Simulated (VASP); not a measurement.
TaN:

```
Ta N
1.0
     0.00000    2.21132    2.21132
     2.21132    0.00000    2.21132
     2.21132    2.21132    0.00000
Ta N
1 1
Direct
  0.50000 0.50000 0.50000
  0.00000 0.00000 0.00000
```

Base run:

| Property | Result |
| --- | --- |
| Program | VASP 6.6.1 |
| Functional | PBE |
| Potentials or basis | VASP PAW PBE potentials, release 64 (Ta_pv, N) |
| Cutoff | 600 eV |
| k mesh | 12 × 12 × 12 |
| Occupations | gaussian, width 0.1 eV |
| Spin | no spin polarisation |

Its results: band gap on the k mesh zero (bands 8 and 9 overlap by 3.91 eV); pressure -0.5 GPa.

**Question.** The run is repeated on the same cell with these changes: k mesh from 12 × 12 × 12 to 6 × 6 × 6. What comes out?

**Answer.** Band gap on the k mesh zero (bands 8 and 9 overlap by 3.91 eV); pressure -0.1 GPa.

Caveats: some runs use coarse meshes; spin-orbit coupling is left out, which moves the levels of the heavy elements.

Time and hardware: of two timed runs behind this (PBE single point; inputs of 2 atoms), the shorter needed 16 s of wall time and the longer 18 s, on one MPI rank of Intel Xeon 8481C. Launch command: `mpirun -np 1 vasp_std > vasp.out`. The hosts were shared, so the times are rough.
